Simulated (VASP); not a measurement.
# Cs (P6_3/mmc) in VASP: single point with PBE

Aim: the single point of Cs with PBE.

Program: VASP 6.6.1. These are calculated values, not measurements. Logs are shortened: lines on timing, memory, paths and dates and some standing lists are left out, and cuts for length are marked.

### Step 1. The cell of the first run

The structure is hexagonal, space group P6_3/mmc (No. 194). Conventional cell: a = 4.046 Å, b = 4.046 Å, c = 13.151 Å, α = 90.00°, β = 90.00°, γ = 120.00°. Cs (site symmetry -3m) has 12 Cs at 4.03 to 4.05 Å within 5.3 Å. Within 5.3 Å of Cs (site symmetry -6m2) lie 12 Cs at 4.03 to 4.05 Å.

This isn't the form of Cs at room conditions, which is bcc.

### Step 2. Single point, PBE (46.62 Å³/atom)

POSCAR

```
Cs
1.0
    4.0464251738      0.0000000000      0.0000000000
   -2.0232125869      3.5043069950      0.0000000000
    0.0000000000      0.0000000000     13.1508818147
Cs
4
Direct
    0.0000000000      0.0000000000      0.0000000000
    0.0000000000      0.0000000000      0.5000000000
    0.3333333333      0.6666666667      0.2500000000
    0.6666666667      0.3333333333      0.7500000000
```

INCAR.step1

```
SYSTEM = Cs
ALGO = Normal ; EDIFF = 1E-6
ENCUT = 520 ; GGA = PE
ISIF = 2 ; ISMEAR = -1
LASPH = .TRUE. ; LCHARG = .TRUE.
LREAL = .FALSE. ; LWAVE = .FALSE.
NBANDS = 26 ; NELM = 60
PREC = Accurate ; SIGMA = 0.05
```

KPOINTS.step1

```
k-points
0
G
  7 7 2
  0 0 0
```

INCAR.step2

```
SYSTEM = Cs
ALGO = Normal ; EDIFF = 1E-6
ENCUT = 520 ; GGA = PE
ICHARG = 11 ; ISIF = 2
ISMEAR = -5 ; LASPH = .TRUE.
LCHARG = .FALSE. ; LORBIT = 11
LREAL = .FALSE. ; LWAVE = .FALSE.
NBANDS = 26 ; NEDOS = 1001
NELM = 60 ; PREC = Accurate
SIGMA = 0.05
```

KPOINTS.step2

```
k-points
0
G
  11 11 3
  0 0 0
```

Potentials or basis: VASP PAW PBE potentials, release 64 (Cs_sv).

Run with:

```bash
cat potpaw_PBE.64/Cs_sv/POTCAR > POTCAR
cp INCAR.step1 INCAR
cp KPOINTS.step1 KPOINTS
mpirun -np 1 vasp_std > vasp.out
cp INCAR.step2 INCAR
cp KPOINTS.step2 KPOINTS
mpirun -np 1 vasp_std > vasp.out
```

OUTCAR:

```text
SYSTEM = Cs
   EDIFF = 1E-6
   ENCUT = 520
   GGA = PE
   ICHARG = 11
   ISIF = 2
   ISMEAR = -5
   LASPH = .TRUE.
   LORBIT = 11
   LREAL = .FALSE.
   NELM = 60
   PREC = Accurate

 ion  position               nearest neighbor table
   1  0.000  0.000  0.000-
   2  0.000  0.000  0.500-
   3  0.333  0.667  0.250-
   4  0.667  0.333  0.750-

  LATTYP: Found a hexagonal cell.
 ALAT       =     4.0464251738
 C/A-ratio  =     3.2500000000

  Lattice vectors:

 A1 = (   4.0464251738,   0.0000000000,   0.0000000000)
 A2 = (  -2.0232125869,   3.5043069950,   0.0000000000)
 A3 = (   0.0000000000,   0.0000000000,  13.1508818147)

Analysis of symmetry for initial positions (statically):
=====================================================================
 Subroutine PRICEL returns:
 Original cell was already a primitive cell.

 Routine SETGRP: Setting up the symmetry group for a
 hexagonal supercell.

 Subroutine GETGRP returns: Found 24 space group operations
 (whereof 12 operations were pure point group operations)
 out of a pool of 24 trial point group operations.

The static configuration has the point symmetry D_3d.
 The point group associated with its full space group is D_6h.

Analysis of symmetry for dynamics (positions and initial velocities):
=====================================================================
 Subroutine PRICEL returns:
 Original cell was already a primitive cell.

 Routine SETGRP: Setting up the symmetry group for a
 hexagonal supercell.

 Subroutine GETGRP returns: Found 24 space group operations
 (whereof 12 operations were pure point group operations)
 out of a pool of 24 trial point group operations.

The dynamic configuration has the point symmetry D_3d.
 The point group associated with its full space group is D_6h.

 Subroutine INISYM returns: Found 24 space group operations
 (whereof 12 operations are pure point group operations),
 and found     1 'primitive' translations

----------------------------------------------------------------------------------------

                                     Primitive cell

  volume of cell :     186.4784

  direct lattice vectors                    reciprocal lattice vectors
     4.046425174  0.000000000  0.000000000     0.247131717  0.142681563  0.000000000
    -2.023212587  3.504306995  0.000000000     0.000000000  0.285363126  0.000000000
     0.000000000  0.000000000 13.150881815     0.000000000  0.000000000  0.076040528

  length of vectors
     4.046425174  4.046425174 13.150881815     0.285363126  0.285363126  0.076040528

  position of ions in fractional coordinates (direct lattice)
     0.000000000  0.000000000  0.000000000
     0.000000000  0.000000000  0.500000000
     0.333333333  0.666666667  0.250000000
     0.666666667  0.333333333  0.750000000

  ion indices of the primitive-cell ions
   primitive index   ion index
                 1           1
                 2           2
                 3           3
                 4           4

----------------------------------------------------------------------------------------

 KPOINTS: k-points

Automatic generation of k-mesh.
 Grid dimensions read from file:
 generate k-points for:   11   11    3

 Generating k-lattice:

  Cartesian coordinates                     Fractional coordinates (reciprocal lattice)
     0.022466520  0.012971051  0.000000000     0.090909091 -0.000000000  0.000000000
     0.000000000  0.025942102  0.000000000     0.000000000  0.090909091  0.000000000
     0.000000000  0.000000000  0.025346843     0.000000000  0.000000000  0.333333333

  Length of vectors
     0.025942102  0.025942102  0.025346843

  Shift w.r.t. Gamma in fractional coordinates (k-lattice)
     0.000000000  0.000000000  0.000000000

 TETIRR: Found    319 inequivalent tetrahedra from     2178

 Subroutine IBZKPT returns following result:
 ===========================================

 Found     32 irreducible k-points:

 Following reciprocal coordinates:
            Coordinates               Weight
  0.000000  0.000000  0.000000      1.000000
  0.090909  0.000000  0.000000      6.000000
  0.181818 -0.000000  0.000000      6.000000
  0.272727  0.000000  0.000000      6.000000
  0.363636 -0.000000  0.000000      6.000000
  0.454545 -0.000000  0.000000      6.000000
[... 16 lines left out ...]
  0.090909  0.090909  0.333333     12.000000
  0.181818  0.090909  0.333333     24.000000
 [... further k-points ...]
   k-points           NKPTS =     32   k-points in BZ     NKDIM =     32   number of bands    NBANDS=     26
   number of dos      NEDOS =   1001   number of ions     NIONS =      4
   total plane-waves  NPLWV =  88200
   dimension x,y,z NGX =    30 NGY =   30 NGZ =   98
   dimension x,y,z NGXF=    60 NGYF=   60 NGZF=  196
   ions per type =               4
   NGX,Y,Z   is equivalent  to a cutoff of  12.33, 12.33, 12.39 a.u.
   NGXF,Y,Z  is equivalent  to a cutoff of  24.65, 24.65, 24.78 a.u.
 SYSTEM =  Cs
   PREC   = accura    normal or accurate (medium, high low for compatibility)
   ISTART =      0    job   : 0-new  1-cont  2-samecut
   ICHARG =     11    charge: 1-file 2-atom 10-const
   ISPIN  =      1    spin polarized calculation?
   LNONCOLLINEAR =      F non collinear calculations
   LSORBIT =      F    spin-orbit coupling
   LASPH  =      T    aspherical Exc in radial PAW
   ENCUT  =  520.0 eV  38.22 Ry    6.18 a.u.   7.52  7.52 24.45*2*pi/ulx,y,z
   NELM   =     60;   NELMIN=  2; NELMDL=  0     # of ELM steps
   EDIFF  = 0.1E-05   stopping-criterion for ELM
   LREAL  =      F    real-space projection
   EDIFFG = 0.1E-04   stopping-criterion for IOM
   NSW    =      0    number of steps for IOM
   IBRION =     -1    ionic relax: 0-MD 1-quasi-New 2-CG
   NFREE  =      0    steps in history (QN), initial steepest desc. (CG)
   ISIF   =      2    stress and relaxation
   ISYM   =      2    0-nonsym 1-usesym 2-fastsym
   POTIM  = 0.5000    time-step for ionic-motion
   TEBEG  =    0.0;   TEEND  =   0.0 temperature during run
   PSTRESS=    0.0 pullay stress
   NELECT =      36.0000    total number of electrons
   NUPDOWN=      -1.0000    fix difference up-down
   EMIN   =  10.00;   EMAX   =-10.00  energy-range for DOS
   EFERMI =   0.00;   METHOD = LEGACY
   ISMEAR =    -5;   SIGMA  =   0.05  broadening in eV -4-tet -1-fermi 0-gaus
   EFERMI_NEDOS =   21; number of points for ismear=-14 and -15
   IALGO  =     38    algorithm
   IMIX   =      4    mixing-type and parameters
     AMIX     =   0.40;   BMIX     =  1.00
     AMIX_MAG =   1.60;   BMIX_MAG =  1.00
  volume/ion in A,a.u.               =      46.62       314.60
  Fermi-wavevector in a.u.,A,eV,Ry     =   0.946163  1.787990 12.180279  0.895225
  Thomas-Fermi vector in A             =   2.074135
   LORBIT       =     11    0 simple, 1 ext, 2 COOP (PROOUT), +10 PAW based schemes
   GGA     = PE    functional components
   LHFCALC =     F    Hartree Fock is set to
   AEXX    =    0.0000 exact exchange contribution
   IVDW    =     0    specifies the selected vdW correction
   LEPSILON=     F    determine dielectric tensor
   LRPA    =     F    only Hartree local field effects (RPA)
 non-spin polarized calculation
 Fermi weights with tetrahedron method with Bloechl corrections
  energy-cutoff  :      520.00
  volume of cell :      186.48
 maximum number of plane-waves:      5073
 NGX is ok and might be reduce to    30

 number of electron      36.0000002 magnetization

 Free energy of the ion-electron system (eV)
  ---------------------------------------------------
  ext. energy  EPLUGINS =         0.00000000
  ---------------------------------------------------
  free energy    TOTEN  =        -0.28967074 eV

  energy without entropy =       -0.28967074  energy(sigma->0) =       -0.28967074

 E-fermi :   3.9296     XC(G=0):  -8.3310

 val. band max:        4.0025802253   @ k =   0.1818   0.0909   0.0000
 cond. band min:       3.8929176051   @ k =   0.1818  -0.0000   0.0000
 fundamental gap:     -0.1096626202
 Fermi energy:         3.9295663377

 k-point     1 :       0.0000    0.0000    0.0000
  band No.  band energies     occupation
      1     -20.0555      2.00000
      2     -19.9383      2.00000
      3     -19.9070      2.00000
      4     -19.7826      2.00000
      5      -7.7796      2.00000
      6      -6.9705      2.00000
[... 18 lines left out ...]
     25       6.6515      0.00000
     26       6.9204      0.00000

 k-point     2 :       0.0909    0.0000    0.0000
  band No.  band energies     occupation
      1     -20.0377      2.00000
      2     -19.9247      2.00000
      3     -19.8934      2.00000
      4     -19.7738      2.00000
      5      -7.7358      2.00000
      6      -6.9808      2.00000
[... 18 lines left out ...]
     25       6.4859      0.00000
     26       6.6719      0.00000

 k-point     3 :       0.1818   -0.0000    0.0000
  band No.  band energies     occupation
      1     -19.9884      2.00000
      2     -19.8879      2.00000
      3     -19.8566      2.00000
      4     -19.7509      2.00000
      5      -7.6107      2.00000
      6      -7.0485      2.00000
[... 572 lines left out ...]
 k-point    23 :       0.0909    0.0909    0.3333
  band No.  band energies     occupation
      1     -19.9886      2.00000
      2     -19.9461      2.00000
      3     -19.8202      2.00000
      4     -19.7749      2.00000
      5      -7.5685      2.00000
      6      -7.3379      2.00000
[... 18 lines left out ...]
     25       6.2571      0.00000
     26       6.3875      0.00000

 k-point    24 :       0.1818    0.0909    0.3333
  band No.  band energies     occupation
      1     -19.9315      2.00000
      2     -19.8950      2.00000
      3     -19.7857      2.00000
      4     -19.7473      2.00000
      5      -7.4513      2.00000
      6      -7.3291      2.00000
[... 18 lines left out ...]
     25       5.9633      0.00000
     26       6.1339      0.00000

 [... further k-points ...]

------------------------ aborting loop because EDIFF is reached ----------------------------------------

  FORCE on cell =-STRESS in cart. coord.  units (eV):
  Direction    XX          YY          ZZ          XY          YZ          ZX
  --------------------------------------------------------------------------------------
  -------------------------------------------------------------------------------------
  Total        7.0465540      7.0465540      7.0534907      0.0000000     -0.0000000      0.0000000
  in kB       60.5422882     60.5422882     60.6018868      0.0000000     -0.0000000      0.0000000
  external PRESSURE =      60.5621544 kB  Pullay stress =       0.0000000 kB

 VOLUME and BASIS-vectors are now :
 -----------------------------------------------------------------------------
  energy-cutoff  :      520.00
  volume of cell :      186.48
      direct lattice vectors                 reciprocal lattice vectors
     4.046425174  0.000000000  0.000000000     0.247131717  0.142681563  0.000000000
    -2.023212587  3.504306995  0.000000000     0.000000000  0.285363126  0.000000000
     0.000000000  0.000000000 13.150881815     0.000000000  0.000000000  0.076040528

 POSITION                                       TOTAL-FORCE (eV/Angst)
 -----------------------------------------------------------------------------------
      0.00000      0.00000      0.00000        -0.000000     -0.000000      0.000000
      0.00000      0.00000      6.57544        -0.000000     -0.000000      0.000000
     -0.00000      2.33620      3.28772        -0.000000      0.000000      0.000000
      2.02321      1.16810      9.86316         0.000000     -0.000000     -0.000000
 -----------------------------------------------------------------------------------
    total drift:                                0.000000     -0.000000     -0.000000

  FREE ENERGIE OF THE ION-ELECTRON SYSTEM (eV)
  ---------------------------------------------------
  free  energy   TOTEN  =        -0.2896707391 eV

  energy  without entropy=       -0.2896707391  energy(sigma->0) =       -0.28967074

 total charge

# of ion       s       p       d       tot
------------------------------------------
    1        1.867   4.605   0.112   6.584
    2        1.867   4.605   0.112   6.584
    3        1.867   4.606   0.106   6.579
    4        1.867   4.606   0.106   6.579
--------------------------------------------------
tot          7.469  18.421   0.436  26.327
```

Wall time 69 s (1 thread of Intel Xeon 6975P-C (Granite Rapids), shared host); peak memory 0.31 GiB.

Results:

```
Valence electrons inside the program's atomic spheres : Cs 6.58
```

Levels at points of the mesh, in eV from the Fermi level:
| k point | band 14 | band 15 | band 16 | band 17 | band 18 | band 19 | band 20 | band 21 | band 22 | band 23 |
| --- | --- | --- | --- | --- | --- | --- | --- | --- | --- | --- |
| (0.00, 0.00, 0.00) | -9.88 | -9.88 | -9.87 | -1.99 | -0.66 | -0.64 | -0.46 | 2.07 | 2.13 | 2.56 |

Caveat: spin-orbit coupling is left out, which moves the levels of the heavy elements.
